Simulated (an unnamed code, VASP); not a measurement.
# Two plane-wave programs on SnGe5

Contents of INCAR:

```
PREC     = Accurate       # precision mode
ENCUT    = 600            # plane-wave cutoff, eV
EDIFF    = 1E-7           # SCF threshold, eV
ISMEAR   = 0              # smearing method
SIGMA    = 0.1            # smearing width, eV
LREAL    = False          # projectors in reciprocal space
LASPH    = True           # aspherical terms in the spheres
NELM     = 100            # most SCF steps
ALGO     = Normal         # electronic algorithm
ISIF     = 3              # what is computed and relaxed
LWAVE    = False          # write WAVECAR
LCHARG   = False          # write CHGCAR
GGA      = PE             # functional
IBRION   = 2              # ionic algorithm
NSW      = 90             # ionic steps
EDIFFG   = -0.04          # ionic threshold
```

The input KPOINTS:

```
Automatic mesh
0
Gamma
  4 4 4
```

Contents of POSCAR:

```
SnGe5
1.0
    0.0000000000      4.1465495600      4.1465495600
    4.1465495600      0.0000000000      4.1465495600
    4.1465495600      4.1465495600      0.0000000000
Sn Ge
1 5
Direct
    0.0000000000      0.0000000000      0.0000000000
    0.5000000000      0.5000000000      0.5000000000
    0.3459475300      0.3459475300      0.3459475300
    0.3459475300      0.3459475300      0.9621574200
    0.3459475300      0.9621574200      0.3459475300
    0.9621574200      0.3459475300      0.3459475300
```

Input for the unnamed code:

```yaml
crystal:
  lattice:
    - [0.0, 4.14654956, 4.14654956]
    - [4.14654956, 0.0, 4.14654956]
    - [4.14654956, 4.14654956, 0.0]
  atoms:
    - { symbol: Sn, position: [0.0, 0.0, 0.0] }
    - { symbol: Ge, position: [0.5, 0.5, 0.5] }
    - { symbol: Ge, position: [0.34594753, 0.34594753, 0.34594753] }
    - { symbol: Ge, position: [0.34594753, 0.34594753, 0.96215742] }
    - { symbol: Ge, position: [0.34594753, 0.96215742, 0.34594753] }
    - { symbol: Ge, position: [0.96215742, 0.34594753, 0.34594753] }
basis:
  ecutwfc: 420
kpoints:
  mp_grid: { grid: [4, 4, 4] }
hamiltonian:
  xc: pbe
scf:
  occupations: { method: gaussian, width: 0.1 }
  lower_state_search: "off"
output:
  forces: true
  stress: true
  eigenvalues: true
relax:
  adjacent_minimum: "off"
  f_tol: 0.04
  max_steps: 70
  cell: { stress_tol: 0.4 }
```

Alike in both runs: task relaxation of cell and atoms; functional PBE; k mesh 4 × 4 × 4; occupations gaussian, width 0.1 eV; no spin polarisation.

|  | VASP | unnamed code |
| --- | --- | --- |
| version | VASP 6.6.1 | unnamed code |
| potentials or method | VASP PAW PBE potentials, release 64 (Sn_d, Ge_d), cutoff 600 eV | scalar-relativistic, plane waves, PAW |
| valence electrons in the cell | 84 | 84 |

|  | VASP | unnamed code | unnamed code less VASP |
| --- | --- | --- | --- |
| gap on the k mesh at the Fermi level, each at its own relaxed structure (eV) | none | none | - |
| relaxed volume (Å³/atom) | 33.29 | 33.16 | -0.129 |
| relaxed cell length with the largest relative difference (Å) | 6.561 | 6.553 | -0.0085 |

A gap of «none» marks a metal or a gap that the smearing closes.

Noted on VASP's run: the volume moved by over 15 %.

Cost of the runs:

- unnamed code: 48 s of wall time on 1 thread of an Intel Xeon Platinum 8259CL (Skylake/Cascade Lake), started by `dft run input.yaml --threads 1 --pin off --max-ram 2560MiB --backend cpu --events-out ev --progress --plain --runs-dir out`.

Each time is that of a single run on a host shared with other jobs, which can slow it. The unnamed code's time covers its whole relaxation, of 8 steps. The unnamed code was a development build.
